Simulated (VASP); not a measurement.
Here is a VASP 6.6.1 calculation.

INCAR

```
ALGO     = Normal         # electronic algorithm
EDIFF    = 1E-6           # SCF threshold, eV
ENCUT    = 750            # plane-wave cutoff, eV
GGA      = PE             # functional
GGA_COMPAT= False        
ISIF     = 2              # what is computed and relaxed
ISMEAR   = 0              # smearing method
LASPH    = True           # aspherical terms in the spheres
LCHARG   = True           # write CHGCAR
LELF     = True           # ELF
LREAL    = False          # projectors in reciprocal space
LVHAR    = True         
LWAVE    = False          # write WAVECAR
NBANDS   = 16             # bands
NELM     = 120            # most SCF steps
PREC     = Accurate       # precision mode
SIGMA    = 0.02           # smearing width, eV
```

File KPOINTS:

```
k-points
0
Gamma
  6 6 6
```

Contents of POSCAR:

```
Li3HSe
1.0
    3.9443860056      0.0000000000      0.0000000000
    0.0000000000      3.9443860056      0.0000000000
    0.0000000000      0.0000000000      3.9443860056
Li H Se
3 1 1
Direct
    0.0000000000      0.5000000000      0.5000000000
    0.5000000000      0.0000000000      0.5000000000
    0.5000000000      0.5000000000      0.0000000000
    0.5000000000      0.5000000000      0.5000000000
    0.0000000000      0.0000000000      0.0000000000
```

Potentials or basis: VASP PAW PBE potentials, release 64 (Li_sv, H, Se).

Launch:

```sh
$ cat potpaw_PBE.64/Li_sv/POTCAR potpaw_PBE.64/H/POTCAR potpaw_PBE.64/Se/POTCAR > POTCAR
$ mpirun -np 1 vasp_std > vasp.out
```

Problem. Estimate the band gap on the k mesh.

Solution. 3.43 eV (least direct gap 3.95 eV).

Problem. Estimate the pressure.

Solution. -0.1 GPa.

A k mesh can miss the band edges.

Cost: the PBE single point behind this (5 atoms in its input) needed 32 s of wall time on one MPI rank of Intel Xeon 8481C. The host was shared, so the time is rough.
